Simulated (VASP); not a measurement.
# Se (P3_121) in VASP: a series of runs

Se is run at these levels: BLYP; tasks: single point.

All numbers are computed with VASP 6.6.1; they aren't measurements. Logs are shortened: lines on timing, memory, paths and dates and some standing lists are left out, and cuts for length are marked.

### 1 The cell of the first run

Symmetry: P3_121, No. 152, trigonal system. Conventional cell: a = 5.494 Å, b = 5.494 Å, c = 5.001 Å, α = 90.00°, β = 90.00°, γ = 120.00°. Se (site symmetry 2) has 2 Se at 2.37 Å within 3.1 Å.

### 2 Single point, BLYP (43.58 Å³/atom)

INCAR reads:

```
SYSTEM = Se
AGGAC    = 1.0          
AGGAX    = 1.0          
ALDAC    = 0.0          
ALDAX    = 1.0          
ALGO     = Normal         ! electronic algorithm
EDIFF    = 1E-6           ! SCF threshold, eV
ENCUT    = 520            ! plane-wave cutoff, eV
GGA      = B5             ! functional
ISIF     = 2              ! what is computed and relaxed
ISMEAR   = -1             ! smearing method
LASPH    = .TRUE.         ! aspherical terms in the spheres
LCHARG   = .TRUE.         ! write CHGCAR
LELF     = .TRUE.         ! ELF
LREAL    = .FALSE.        ! projectors in reciprocal space
LVHAR    = .TRUE.       
LWAVE    = .FALSE.        ! write WAVECAR
NBANDS   = 16             ! bands
NELM     = 80             ! most SCF steps
PREC     = Accurate       ! precision mode
SIGMA    = 0.05           ! smearing width, eV
```

KPOINTS reads:

```
k-points
0
G
  6 6 6
  0 0 0
```

POSCAR reads:

```
Se
1.0
    5.4941969599      0.0000000000      0.0000000000
   -2.7470984800      4.7581141407      0.0000000000
    0.0000000000      0.0000000000      5.0013445164
Se
3
Direct
    0.1771350053      0.0000000000      0.3333333333
    0.0000000000      0.1771350053      0.6666666667
    0.8228649947      0.8228649947      0.0000000000
```

Potentials or basis: VASP PAW PBE potentials, release 64 (Se).

Run with:

```sh
$ cat potpaw_PBE.64/Se/POTCAR > POTCAR
$ mpirun -np 1 vasp_std > vasp.out
```

OUTCAR:

```text
SYSTEM = Se
   EDIFF = 1E-6
   ENCUT = 520
   GGA = B5
   ISIF = 2
   ISMEAR = -1
   LASPH = .TRUE.
   LREAL = .FALSE.
   NELM = 80
   PREC = Accurate

 ion  position               nearest neighbor table
   1  0.177  0.000  0.333-   3 2.37   2 2.37
   2  0.000  0.177  0.667-   3 2.37   1 2.37
   3  0.823  0.823  0.000-   1 2.37   2 2.37

  LATTYP: Found a hexagonal cell.
 ALAT       =     5.4941969599
 C/A-ratio  =     0.9102958181

  Lattice vectors:

 A1 = (   5.4941969599,   0.0000000000,   0.0000000000)
 A2 = (  -2.7470984800,   4.7581141407,   0.0000000000)
 A3 = (   0.0000000000,   0.0000000000,   5.0013445164)

Analysis of symmetry for initial positions (statically):
=====================================================================
 Subroutine PRICEL returns:
 Original cell was already a primitive cell.

 Routine SETGRP: Setting up the symmetry group for a
 hexagonal supercell.

 Subroutine GETGRP returns: Found  6 space group operations
 (whereof  2 operations were pure point group operations)
 out of a pool of 24 trial point group operations.

The static configuration has the point symmetry C_2 .
 The point group associated with its full space group is D_3 .

Analysis of symmetry for dynamics (positions and initial velocities):
=====================================================================
 Subroutine PRICEL returns:
 Original cell was already a primitive cell.

 Routine SETGRP: Setting up the symmetry group for a
 hexagonal supercell.

 Subroutine GETGRP returns: Found  6 space group operations
 (whereof  2 operations were pure point group operations)
 out of a pool of 24 trial point group operations.

The dynamic configuration has the point symmetry C_2 .
 The point group associated with its full space group is D_3 .

 Subroutine INISYM returns: Found  6 space group operations
 (whereof  2 operations are pure point group operations),
 and found     1 'primitive' translations

----------------------------------------------------------------------------------------

                                     Primitive cell

  volume of cell :     130.7452

  direct lattice vectors                    reciprocal lattice vectors
     5.494196960  0.000000000  0.000000000     0.182010220  0.105083650  0.000000000
    -2.747098480  4.758114141  0.000000000     0.000000000  0.210167300  0.000000000
     0.000000000  0.000000000  5.001344516     0.000000000  0.000000000  0.199946234

  length of vectors
     5.494196960  5.494196960  5.001344516     0.210167300  0.210167300  0.199946234

  position of ions in fractional coordinates (direct lattice)
     0.177135005  0.000000000  0.333333333
     0.000000000  0.177135005  0.666666667
     0.822864995  0.822864995  0.000000000

  ion indices of the primitive-cell ions
   primitive index   ion index
                 1           1
                 2           2
                 3           3

----------------------------------------------------------------------------------------

 KPOINTS: k-points

Automatic generation of k-mesh.
 Grid dimensions read from file:
 generate k-points for:    6    6    6

 Generating k-lattice:

  Cartesian coordinates                     Fractional coordinates (reciprocal lattice)
     0.030335037  0.017513942  0.000000000     0.166666667  0.000000000  0.000000000
     0.000000000  0.035027883  0.000000000     0.000000000  0.166666667  0.000000000
     0.000000000  0.000000000  0.033324372     0.000000000  0.000000000  0.166666667

  Length of vectors
     0.035027883  0.035027883  0.033324372

  Shift w.r.t. Gamma in fractional coordinates (k-lattice)
     0.000000000  0.000000000  0.000000000

 Subroutine IBZKPT returns following result:
 ===========================================

 Found     34 irreducible k-points:

 Following reciprocal coordinates:
            Coordinates               Weight
  0.000000  0.000000  0.000000      1.000000
  0.166667 -0.000000  0.000000      6.000000
  0.333333  0.000000  0.000000      6.000000
  0.500000 -0.000000  0.000000      3.000000
  0.166667  0.166667  0.000000      6.000000
  0.333333  0.166667  0.000000     12.000000
[... 16 lines left out ...]
  0.500000 -0.000000  0.333333      6.000000
  0.166667  0.166667  0.333333     12.000000
 [... further k-points ...]
   k-points           NKPTS =     34   k-points in BZ     NKDIM =     34   number of bands    NBANDS=     16
   number of dos      NEDOS =    301   number of ions     NIONS =      3
   total plane-waves  NPLWV =  70560
   dimension x,y,z NGX =    42 NGY =   42 NGZ =   40
   dimension x,y,z NGXF=    84 NGYF=   84 NGZF=   80
   ions per type =               3
   NGX,Y,Z   is equivalent  to a cutoff of  12.71, 12.71, 13.30 a.u.
   NGXF,Y,Z  is equivalent  to a cutoff of  25.42, 25.42, 26.59 a.u.
 SYSTEM =  Se
   PREC   = accura    normal or accurate (medium, high low for compatibility)
   ISTART =      0    job   : 0-new  1-cont  2-samecut
   ICHARG =      2    charge: 1-file 2-atom 10-const
   ISPIN  =      1    spin polarized calculation?
   LNONCOLLINEAR =      F non collinear calculations
   LSORBIT =      F    spin-orbit coupling
   LASPH  =      T    aspherical Exc in radial PAW
   ENCUT  =  520.0 eV  38.22 Ry    6.18 a.u.  10.22 10.22  9.30*2*pi/ulx,y,z
   NELM   =     80;   NELMIN=  2; NELMDL= -5     # of ELM steps
   EDIFF  = 0.1E-05   stopping-criterion for ELM
   LREAL  =      F    real-space projection
   EDIFFG = 0.1E-04   stopping-criterion for IOM
   NSW    =      0    number of steps for IOM
   IBRION =     -1    ionic relax: 0-MD 1-quasi-New 2-CG
   NFREE  =      0    steps in history (QN), initial steepest desc. (CG)
   ISIF   =      2    stress and relaxation
   ISYM   =      2    0-nonsym 1-usesym 2-fastsym
   POTIM  = 0.5000    time-step for ionic-motion
   TEBEG  =    0.0;   TEEND  =   0.0 temperature during run
   PSTRESS=    0.0 pullay stress
   NELECT =      18.0000    total number of electrons
   NUPDOWN=      -1.0000    fix difference up-down
   EMIN   =  10.00;   EMAX   =-10.00  energy-range for DOS
   EFERMI =   0.00;   METHOD = LEGACY
   ISMEAR =    -1;   SIGMA  =   0.05  broadening in eV -4-tet -1-fermi 0-gaus
   EFERMI_NEDOS =   21; number of points for ismear=-14 and -15
   IALGO  =     38    algorithm
   IMIX   =      4    mixing-type and parameters
     AMIX     =   0.40;   BMIX     =  1.00
     AMIX_MAG =   1.60;   BMIX_MAG =  1.00
  volume/ion in A,a.u.               =      43.58       294.10
  Fermi-wavevector in a.u.,A,eV,Ry     =   0.845325  1.597433  9.722374  0.714574
  Thomas-Fermi vector in A             =   1.960495
   LORBIT       =      0    0 simple, 1 ext, 2 COOP (PROOUT), +10 PAW based schemes
   GGA     = B5    functional components
   LHFCALC =     F    Hartree Fock is set to
   AEXX    =    0.0000 exact exchange contribution
   IVDW    =     0    specifies the selected vdW correction
   LEPSILON=     F    determine dielectric tensor
   LRPA    =     F    only Hartree local field effects (RPA)
 non-spin polarized calculation
  energy-cutoff  :      520.00
  volume of cell :      130.75
 maximum number of plane-waves:      3544
 NGX is ok and might be reduce to    42

 number of electron      17.9999999 magnetization

 Free energy of the ion-electron system (eV)
  ---------------------------------------------------
  ext. energy  EPLUGINS =         0.00000000
  ---------------------------------------------------
  free energy    TOTEN  =        -9.12687367 eV

  energy without entropy =       -9.12687365  energy(sigma->0) =       -9.12687366

 E-fermi :   0.2946     XC(G=0):  -6.2950

 val. band max:       -0.5659840106   @ k =   0.5000  -0.0000   0.5000
 cond. band min:       1.0827215814   @ k =   0.3333   0.3333   0.5000
 fundamental gap:      1.6487055920
 Fermi energy:         0.2946276913

 k-point     1 :       0.0000    0.0000    0.0000
  band No.  band energies     occupation
      1     -15.3664      2.00000
      2     -11.7404      2.00000
      3     -11.7404      2.00000
      4      -4.2439      2.00000
      5      -4.2439      2.00000
      6      -3.1491      2.00000
[... 8 lines left out ...]
     15       6.7345      0.00000
     16       7.9933      0.00000

 k-point     2 :       0.1667   -0.0000    0.0000
  band No.  band energies     occupation
      1     -15.3557      2.00000
      2     -11.7578      2.00000
      3     -11.7426      2.00000
      4      -4.3054      2.00000
      5      -4.2765      2.00000
      6      -3.0836      2.00000
[... 8 lines left out ...]
     15       6.9219      0.00000
     16       8.0016      0.00000

 k-point     3 :       0.3333    0.0000    0.0000
  band No.  band energies     occupation
      1     -15.3340      2.00000
      2     -11.7933      2.00000
      3     -11.7471      2.00000
      4      -4.4087      2.00000
      5      -4.3347      2.00000
      6      -2.9299      2.00000
[... 8 lines left out ...]
     15       7.2304      0.00000
     16       7.8797      0.00000

 k-point     4 :       0.5000   -0.0000    0.0000
  band No.  band energies     occupation
      1     -15.3230      2.00000
      2     -11.8113      2.00000
      3     -11.7493      2.00000
      4      -4.4526      2.00000
      5      -4.3612      2.00000
      6      -2.8197      2.00000
[... 8 lines left out ...]
     15       6.6430      0.00000
     16       7.6783      0.00000

 k-point     5 :       0.1667    0.1667    0.0000
  band No.  band energies     occupation
      1     -15.3395      2.00000
      2     -11.7805      2.00000
      3     -11.7499      2.00000
      4      -4.3768      2.00000
      5      -4.3302      2.00000
      6      -2.9672      2.00000
[... 8 lines left out ...]
     15       7.1273      0.00000
     16       7.9334      0.00000

 k-point     6 :       0.3333    0.1667    0.0000
  band No.  band energies     occupation
      1     -15.3231      2.00000
      2     -11.8008      2.00000
      3     -11.7599      2.00000
      4      -4.4371      2.00000
      5      -4.3795      2.00000
      6      -2.7955      2.00000
[... 8 lines left out ...]
     15       6.8987      0.00000
     16       7.7895      0.00000
[... 267 lines left out ...]
 k-point    21 :       0.3333    0.0000    0.3333
  band No.  band energies     occupation
      1     -14.8560      2.00000
      2     -13.5338      2.00000
      3     -10.3387      2.00000
      4      -5.0195      2.00000
      5      -4.2822      2.00000
      6      -3.4745      2.00000
[... 8 lines left out ...]
     15       6.9511      0.00000
     16       7.7758      0.00000

 k-point    22 :       0.0000    0.3333    0.3333
  band No.  band energies     occupation
      1     -14.8560      2.00000
      2     -13.5340      2.00000
      3     -10.3380      2.00000
      4      -5.0236      2.00000
      5      -4.2848      2.00000
      6      -3.4807      2.00000
[... 8 lines left out ...]
     15       6.8667      0.00000
     16       7.3941      0.00000

 k-point    23 :       0.5000   -0.0000    0.3333
  band No.  band energies     occupation
      1     -14.8463      2.00000
      2     -13.5298      2.00000
      3     -10.3667      2.00000
      4      -5.0515      2.00000
      5      -4.3446      2.00000
      6      -3.4982      2.00000
[... 8 lines left out ...]
     15       7.2415      0.00000
     16       7.3287      0.00000

 k-point    24 :       0.1667    0.1667    0.3333
  band No.  band energies     occupation
      1     -14.8608      2.00000
      2     -13.5360      2.00000
      3     -10.3240      2.00000
      4      -5.0058      2.00000
      5      -4.2538      2.00000
      6      -3.4688      2.00000
[... 8 lines left out ...]
     15       6.8404      0.00000
     16       7.5581      0.00000

 [... further k-points ...]

------------------------ aborting loop because EDIFF is reached ----------------------------------------

  FORCE on cell =-STRESS in cart. coord.  units (eV):
  Direction    XX          YY          ZZ          XY          YZ          ZX
  --------------------------------------------------------------------------------------
  -------------------------------------------------------------------------------------
  Total        0.7929090      0.7929090      1.5748804     -0.0000000      0.0000000      0.0000000
  in kB        9.7164604      9.7164604     19.2988893     -0.0000000      0.0000000      0.0000000
  external PRESSURE =      12.9106034 kB  Pullay stress =       0.0000000 kB

 VOLUME and BASIS-vectors are now :
 -----------------------------------------------------------------------------
  energy-cutoff  :      520.00
  volume of cell :      130.75
      direct lattice vectors                 reciprocal lattice vectors
     5.494196960  0.000000000  0.000000000     0.182010220  0.105083650  0.000000000
    -2.747098480  4.758114141  0.000000000     0.000000000  0.210167300  0.000000000
     0.000000000  0.000000000  5.001344516     0.000000000  0.000000000  0.199946234

 POSITION                                       TOTAL-FORCE (eV/Angst)
 -----------------------------------------------------------------------------------
      0.97321      0.00000      1.66711         0.490577      0.000000     -0.000000
     -0.48661      0.84283      3.33423        -0.245289      0.424852      0.000000
      2.26049      3.91529      0.00000        -0.245289     -0.424852      0.000000
 -----------------------------------------------------------------------------------
    total drift:                                0.000000      0.000001      0.000000

  FREE ENERGIE OF THE ION-ELECTRON SYSTEM (eV)
  ---------------------------------------------------
  free  energy   TOTEN  =        -9.1268736673 eV

  energy  without entropy=       -9.1268736531  energy(sigma->0) =       -9.12687366
```

Run time: 77 s. Hardware: 1 thread of Intel Xeon 8481C, shared host; peak memory 0.27 GiB.

Results:

| Quantity | Value |
| --- | --- |
| Free energy | -9.1269 eV |
| Pressure | 1.3 GPa |
| Largest force | 0.491 eV/Å |
| Band gap on the k mesh | 1.65 eV (least direct gap 1.76 eV) |

Forces in eV/Å, atoms in the order of the input:
```
Se   0.491  0.000  0.000
Se  -0.245  0.425  0.000
Se  -0.245 -0.425  0.000
```

Stress tensor (GPa, compression positive):
```
0.97 0.00 0.00
0.00 0.97 0.00
0.00 0.00 1.93
```

Levels at points of the mesh, in eV from the valence-band top:
| k point | band 6 | band 7 | band 8 | band 9 | band 10 | band 11 | band 12 | band 13 |
| --- | --- | --- | --- | --- | --- | --- | --- | --- |
| (0.00, 0.00, 0.00) | -2.58 | -1.65 | -1.65 | -0.11 | 2.70 | 2.70 | 3.19 | 5.01 |
| (0.50, 0.00, 0.00) | -2.25 | -1.83 | -1.67 | -0.27 | 2.67 | 2.92 | 3.71 | 6.61 |
| (0.00, 0.00, 0.50) | -3.22 | -0.57 | -0.57 | -0.35 | 1.83 | 2.24 | 2.24 | 7.21 |
| (0.50, 0.00, 0.50) | -3.41 | -0.51 | -0.36 | 0.00 | 1.76 | 2.75 | 3.19 | 6.55 |

Caveat: the PAW data sets were made with another functional, which shifts forces and pressure a little; this functional lacks dispersion, which binds layers or chains, so the pressure and a relaxed spacing across them are unreliable. A k mesh can miss the band edges.

[end of part 1 of 2]
